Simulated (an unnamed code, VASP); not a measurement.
**One calculation of Te2Pt, two programs**

```xyz
6
Lattice="4.0180 0.0000 0.0000 -2.0090 3.4797 0.0000 0.0000 0.0000 10.4240" Properties=species:S:1:pos:R:3 pbc="T T T"
Te    0.0000    2.3198    1.3030
Te    2.0090    1.1599    3.9090
Te    0.0000    2.3198    6.5150
Te    2.0090    1.1599    9.1210
Pt    0.0000    0.0000    0.0000
Pt    0.0000    0.0000    5.2120
```

Alike in both runs: task single point; functional LDA; k mesh 6 × 6 × 2; occupations gaussian, width 0.05 eV; non-collinear spin; Hubbard terms Pt d U = 4.0 eV, J = 0.5 eV.

|  | VASP | unnamed code |
| --- | --- | --- |
| version | VASP 6.6.1 | unnamed code |
| potentials or method | VASP PAW LDA potentials, release 64 (Te, Pt) | scalar-relativistic, plane waves, PAW |
| plane-wave cutoff (eV) | 500 | 420 |
| valence electrons in the cell | 44 | 100 |

The unnamed code gave:

* gap on the k mesh at the Fermi level (eV): none
* pressure (GPa): 1.2
* rms of the force components (eV/Å): 0.292

**Question.** Which values does VASP return?

**Answer.** gap on the k mesh at the Fermi level (eV): none; pressure (GPa): -0.5; rms of the force components (eV/Å): 0.206.

LDA's correlation is that of Perdew and Zunger in VASP and of Perdew and Wang (1992) in the unnamed code. The programs project onto different local orbitals, so the same U acts differently, and such runs can settle in different states. A gap of «none» marks a metal or a gap that the smearing closes. VASP's potentials hold 44 valence electrons a cell and the unnamed code's 100, so a difference there can come from the potentials and not from the codes. The unnamed code's warnings: filled band counts differ across k points, seeded moment not kept, specified occupation not kept.

Neither program's run includes spin-orbit coupling.

How long it took:

- unnamed code: 249 s of wall time on 4 threads of an Intel Xeon at 2.5 GHz (Skylake/Cascade Lake), started by `dft run input.yaml --threads 4 --pin off --max-ram 6144MiB --backend cpu --events-out ev --progress --plain --runs-dir out`.

Each run was timed once on a shared host, so it is rough. A run may also have computed things that aren't shown. The unnamed code was a development build.
